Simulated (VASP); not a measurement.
# GaAs (F-43m) in VASP: single point with PBEsol

Aim: the single point of GaAs with PBEsol.

All numbers are computed with VASP 6.6.1; they aren't measurements. Logs are shortened: lines on timing, memory, paths and dates and some standing lists are left out, and cuts for length are marked.

**Measured values to compare with.**

“Evidence of valence band perturbations in GaAsN/GaAs(001): A combined variable-angle spectroscopic ellipsometry and modulated photoreflectance investigation”, 2008, arxiv:0805.2212 reports, for a bulk crystal of GaAs at 300 K: band gap 1.412 ± 0.01 eV (direct).

How close the calculation comes is told below.

### 1 The cell of the first run

Symmetry: F-43m, No. 216, cubic system. Conventional cell: a = 5.659 Å, b = 5.659 Å, c = 5.659 Å, α = 90.00°, β = 90.00°, γ = 90.00°. Within 3.2 Å of Ga (site symmetry -43m) lie 4 As at 2.45 Å. As (site symmetry -43m) has 4 Ga at 2.45 Å within 3.2 Å.

### 2 Single point, PBEsol

Contents of INCAR:

```
PREC = Accurate
ENCUT = 500
EDIFF = 1E-6
ISMEAR = 0
SIGMA = 0.01
LREAL = F
LASPH = T
NELM = 120
ALGO = Normal
ISIF = 2
LWAVE = F
LCHARG = F
GGA = PS
NBANDS = 16
GGA_COMPAT = F
```

Contents of KPOINTS:

```
regular mesh
0
Gamma
  12 12 12
```

Contents of POSCAR:

```
GaAs
1.0
    0.0000000000      2.8295586995      2.8295586995
    2.8295586995      0.0000000000      2.8295586995
    2.8295586995      2.8295586995      0.0000000000
Ga As
1 1
Direct
    0.0000000000      0.0000000000      0.0000000000
    0.2500000000      0.2500000000      0.2500000000
```

Potentials or basis: VASP PAW PBE potentials, release 64 (Ga_d, As).

Run with:

```console
$ cat potpaw_PBE.64/Ga_d/POTCAR potpaw_PBE.64/As/POTCAR > POTCAR
$ mpirun -np 1 vasp_std > vasp.out
```

OUTCAR:

```text
PREC = Accurate
   ENCUT = 500
   EDIFF = 1E-6
   ISMEAR = 0
   LREAL = F
   LASPH = T
   NELM = 120
   ISIF = 2
   GGA = PS

 ion  position               nearest neighbor table
   1  0.000  0.000  0.000-   2 2.45   2 2.45   2 2.45   2 2.45
   2  0.250  0.250  0.250-   1 2.45   1 2.45   1 2.45   1 2.45

  LATTYP: Found a face centered cubic cell.
 ALAT       =     5.6591173990

  Lattice vectors:

 A1 = (   0.0000000000,   2.8295586995,   2.8295586995)
 A2 = (   2.8295586995,   0.0000000000,   2.8295586995)
 A3 = (   2.8295586995,   2.8295586995,   0.0000000000)

Analysis of symmetry for initial positions (statically):
=====================================================================
 Subroutine PRICEL returns:
 Original cell was already a primitive cell.

 Routine SETGRP: Setting up the symmetry group for a
 face centered cubic supercell.

 Subroutine GETGRP returns: Found 24 space group operations
 (whereof 24 operations were pure point group operations)
 out of a pool of 48 trial point group operations.

The static configuration has the point symmetry T_d .

Analysis of symmetry for dynamics (positions and initial velocities):
=====================================================================
 Subroutine PRICEL returns:
 Original cell was already a primitive cell.

 Routine SETGRP: Setting up the symmetry group for a
 face centered cubic supercell.

 Subroutine GETGRP returns: Found 24 space group operations
 (whereof 24 operations were pure point group operations)
 out of a pool of 48 trial point group operations.

The dynamic configuration has the point symmetry T_d .

 Subroutine INISYM returns: Found 24 space group operations
 (whereof 24 operations are pure point group operations),
 and found     1 'primitive' translations

----------------------------------------------------------------------------------------

                                     Primitive cell

  volume of cell :      45.3092

  direct lattice vectors                    reciprocal lattice vectors
     0.000000000  2.829558700  2.829558700    -0.176706000  0.176706000  0.176706000
     2.829558700  0.000000000  2.829558700     0.176706000 -0.176706000  0.176706000
     2.829558700  2.829558700  0.000000000     0.176706000  0.176706000 -0.176706000

  length of vectors
     4.001600288  4.001600288  4.001600288     0.306063770  0.306063770  0.306063770

  position of ions in fractional coordinates (direct lattice)
     0.000000000  0.000000000  0.000000000
     0.250000000  0.250000000  0.250000000

  ion indices of the primitive-cell ions
   primitive index   ion index
                 1           1
                 2           2

----------------------------------------------------------------------------------------

 KPOINTS: regular mesh

Automatic generation of k-mesh.
 Grid dimensions read from file:
 generate k-points for:   12   12   12

 Generating k-lattice:

  Cartesian coordinates                     Fractional coordinates (reciprocal lattice)
    -0.014725500  0.014725500  0.014725500     0.083333333  0.000000000  0.000000000
     0.014725500 -0.014725500  0.014725500     0.000000000  0.083333333  0.000000000
     0.014725500  0.014725500 -0.014725500     0.000000000  0.000000000  0.083333333

  Length of vectors
     0.025505314  0.025505314  0.025505314

  Shift w.r.t. Gamma in fractional coordinates (k-lattice)
     0.000000000  0.000000000  0.000000000

 Subroutine IBZKPT returns following result:
 ===========================================

 Found     72 irreducible k-points:

 Following reciprocal coordinates:
            Coordinates               Weight
  0.000000  0.000000  0.000000      1.000000
  0.083333  0.000000  0.000000      8.000000
  0.166667  0.000000  0.000000      8.000000
  0.250000  0.000000  0.000000      8.000000
  0.333333  0.000000  0.000000      8.000000
  0.416667  0.000000  0.000000      8.000000
[... 16 lines left out ...]
  0.500000  0.166667  0.000000     24.000000
 -0.416667  0.166667  0.000000     24.000000
 [... further k-points ...]
   k-points           NKPTS =     72   k-points in BZ     NKDIM =     72   number of bands    NBANDS=     16
   number of dos      NEDOS =    301   number of ions     NIONS =      2
   total plane-waves  NPLWV =  27000
   dimension x,y,z NGX =    30 NGY =   30 NGZ =   30
   dimension x,y,z NGXF=    60 NGYF=   60 NGZF=   60
   ions per type =               1   1
   NGX,Y,Z   is equivalent  to a cutoff of  12.46, 12.46, 12.46 a.u.
   NGXF,Y,Z  is equivalent  to a cutoff of  24.93, 24.93, 24.93 a.u.
 SYSTEM =  unknown system
   PREC   = accura    normal or accurate (medium, high low for compatibility)
   ISTART =      0    job   : 0-new  1-cont  2-samecut
   ICHARG =      2    charge: 1-file 2-atom 10-const
   ISPIN  =      1    spin polarized calculation?
   LNONCOLLINEAR =      F non collinear calculations
   LSORBIT =      F    spin-orbit coupling
   LASPH  =      T    aspherical Exc in radial PAW
   ENCUT  =  500.0 eV  36.75 Ry    6.06 a.u.   7.30  7.30  7.30*2*pi/ulx,y,z
   NELM   =    120;   NELMIN=  2; NELMDL= -5     # of ELM steps
   EDIFF  = 0.1E-05   stopping-criterion for ELM
   LREAL  =      F    real-space projection
   EDIFFG = 0.1E-04   stopping-criterion for IOM
   NSW    =      0    number of steps for IOM
   IBRION =     -1    ionic relax: 0-MD 1-quasi-New 2-CG
   NFREE  =      0    steps in history (QN), initial steepest desc. (CG)
   ISIF   =      2    stress and relaxation
   ISYM   =      2    0-nonsym 1-usesym 2-fastsym
   POTIM  = 0.5000    time-step for ionic-motion
   TEBEG  =    0.0;   TEEND  =   0.0 temperature during run
   PSTRESS=    0.0 pullay stress
   NELECT =      18.0000    total number of electrons
   NUPDOWN=      -1.0000    fix difference up-down
   EMIN   =  10.00;   EMAX   =-10.00  energy-range for DOS
   EFERMI =   0.00;   METHOD = LEGACY
   ISMEAR =     0;   SIGMA  =   0.01  broadening in eV -4-tet -1-fermi 0-gaus
   EFERMI_NEDOS =   21; number of points for ismear=-14 and -15
   IALGO  =     38    algorithm
   IMIX   =      4    mixing-type and parameters
     AMIX     =   0.40;   BMIX     =  1.00
     AMIX_MAG =   1.60;   BMIX_MAG =  1.00
  volume/ion in A,a.u.               =      22.65       152.88
  Fermi-wavevector in a.u.,A,eV,Ry     =   1.203475  2.274237 19.706016  1.448351
  Thomas-Fermi vector in A             =   2.339227
   LORBIT       =      0    0 simple, 1 ext, 2 COOP (PROOUT), +10 PAW based schemes
   GGA     = PS    functional components
   LHFCALC =     F    Hartree Fock is set to
   AEXX    =    0.0000 exact exchange contribution
   IVDW    =     0    specifies the selected vdW correction
   LEPSILON=     F    determine dielectric tensor
   LRPA    =     F    only Hartree local field effects (RPA)
 non-spin polarized calculation
 Gauss-broadening in eV      SIGMA  =   0.01
  energy-cutoff  :      500.00
  volume of cell :       45.31
 maximum number of plane-waves:      1174
 NGX is ok and might be reduce to    30

 number of electron      17.9999993 magnetization

 Free energy of the ion-electron system (eV)
  ---------------------------------------------------
  ext. energy  EPLUGINS =         0.00000000
  ---------------------------------------------------
  free energy    TOTEN  =        -9.09244358 eV

  energy without entropy =       -9.09244358  energy(sigma->0) =       -9.09244358

 E-fermi :   3.8356     XC(G=0):  -9.7604

 val. band max:        3.7764141622   @ k =   0.0000   0.0000   0.0000
 cond. band min:       4.2112237044   @ k =   0.0000   0.0000   0.0000
 fundamental gap:      0.4348095422
 Fermi energy:         3.8355594602

 k-point     1 :       0.0000    0.0000    0.0000
  band No.  band energies     occupation
      1     -10.9915      2.00000
      2     -10.9915      2.00000
      3     -10.9915      2.00000
      4     -10.9121      2.00000
      5     -10.9121      2.00000
      6      -8.9552      2.00000
[... 8 lines left out ...]
     15      13.8791      0.00000
     16      13.8791      0.00000

 k-point     2 :       0.0833    0.0000    0.0000
  band No.  band energies     occupation
      1     -10.9979      2.00000
      2     -10.9899      2.00000
      3     -10.9899      2.00000
      4     -10.9122      2.00000
      5     -10.9122      2.00000
      6      -8.8731      2.00000
[... 8 lines left out ...]
     15      13.3164      0.00000
     16      13.3164      0.00000

 k-point     3 :       0.1667    0.0000    0.0000
  band No.  band energies     occupation
      1     -11.0144      2.00000
      2     -10.9856      2.00000
      3     -10.9856      2.00000
      4     -10.9123      2.00000
      5     -10.9123      2.00000
      6      -8.6342      2.00000
[... 8 lines left out ...]
     15      12.7587      0.00000
     16      12.7587      0.00000

 k-point     4 :       0.2500    0.0000    0.0000
  band No.  band energies     occupation
      1     -11.0352      2.00000
      2     -10.9802      2.00000
      3     -10.9802      2.00000
      4     -10.9118      2.00000
      5     -10.9118      2.00000
      6      -8.2615      2.00000
[... 8 lines left out ...]
     15      12.7397      0.00000
     16      12.7397      0.00000
[... 324 lines left out ...]
 k-point    22 :       0.4167    0.1667    0.0000
  band No.  band energies     occupation
      1     -11.0697      2.00000
      2     -10.9689      2.00000
      3     -10.9652      2.00000
      4     -10.9189      2.00000
      5     -10.9060      2.00000
      6      -7.4107      2.00000
[... 8 lines left out ...]
     15      14.6102      0.00000
     16      15.5103      0.00000

 k-point    23 :       0.5000    0.1667    0.0000
  band No.  band energies     occupation
      1     -11.0765      2.00000
      2     -10.9681      2.00000
      3     -10.9639      2.00000
      4     -10.9160      2.00000
      5     -10.9069      2.00000
      6      -7.0553      2.00000
[... 8 lines left out ...]
     15      15.2036      0.00000
     16      15.6028      0.00000

 k-point    24 :      -0.4167    0.1667    0.0000
  band No.  band energies     occupation
      1     -11.0765      2.00000
      2     -10.9683      2.00000
      3     -10.9648      2.00000
      4     -10.9130      2.00000
      5     -10.9094      2.00000
      6      -6.9976      2.00000
[... 8 lines left out ...]
     15      14.0853      0.00000
     16      14.7545      0.00000

 [... further k-points ...]

------------------------ aborting loop because EDIFF is reached ----------------------------------------

  FORCE on cell =-STRESS in cart. coord.  units (eV):
  Direction    XX          YY          ZZ          XY          YZ          ZX
  --------------------------------------------------------------------------------------
  -------------------------------------------------------------------------------------
  Total        0.0446409      0.0446409      0.0446409     -0.0000000      0.0000000      0.0000000
  in kB        1.5785469      1.5785469      1.5785469     -0.0000000      0.0000000      0.0000000
  external PRESSURE =       1.5785469 kB  Pullay stress =       0.0000000 kB

 VOLUME and BASIS-vectors are now :
 -----------------------------------------------------------------------------
  energy-cutoff  :      500.00
  volume of cell :       45.31
      direct lattice vectors                 reciprocal lattice vectors
     0.000000000  2.829558700  2.829558700    -0.176706000  0.176706000  0.176706000
     2.829558700  0.000000000  2.829558700     0.176706000 -0.176706000  0.176706000
     2.829558700  2.829558700  0.000000000     0.176706000  0.176706000 -0.176706000

 POSITION                                       TOTAL-FORCE (eV/Angst)
 -----------------------------------------------------------------------------------
      0.00000      0.00000      0.00000         0.000000      0.000000      0.000000
      1.41478      1.41478      1.41478        -0.000000     -0.000000     -0.000000
 -----------------------------------------------------------------------------------
    total drift:                               -0.000000     -0.000000      0.000000

  FREE ENERGIE OF THE ION-ELECTRON SYSTEM (eV)
  ---------------------------------------------------
  free  energy   TOTEN  =        -9.0924435815 eV

  energy  without entropy=       -9.0924435815  energy(sigma->0) =       -9.09244358
```

It took 80 s on 1 thread of AMD EPYC, shared host; peak memory 0.17 GiB.

Results:

- Free energy: -9.0924 eV
- Pressure: 0.2 GPa
- Band gap on the k mesh: 0.43 eV

Levels at points of the mesh, in eV from the valence-band top:
```csv
k point,band 5,band 6,band 7,band 8,band 9,band 10,band 11,band 12,band 13,band 14
"(0.00, 0.00, 0.00)",-14.69,-12.73,0.00,0.00,0.00,0.43,3.69,3.69,3.69,7.38
"(0.50, 0.00, 0.00)",-14.68,-10.96,-6.66,-1.14,-1.14,0.92,4.58,4.58,7.58,10.25
"(0.50, 0.50, 0.00)",-14.68,-10.22,-6.84,-2.69,-2.69,1.36,1.57,10.11,10.11,10.85
```

Caveat: semilocal functionals underestimate gaps, and a narrow one can read as zero; the PAW data sets were made with another functional, which shifts forces and pressure a little.

### 3 Against experiment

Step 2. A measured gap of GaAs is 1.412 eV (direct; 300 K; “Evidence of valence band perturbations in GaAsN/GaAs(001): A combined variable-angle spectroscopic ellipsometry and modulated photoreflectance investigation”, 2008, arxiv:0805.2212); the calculated 0.43 eV misses it by -0.98 eV. 3 values of this kind are on record (1.412 to 1.51 eV); this one was drawn at random among those near their median, those with a stated uncertainty first. Spin-orbit coupling on As, Ga is left out. The value is that of PBEsol on a finite k mesh, which can miss the band edges, without temperature or zero-point motion. Semilocal functionals fall short of measured gaps as a rule.
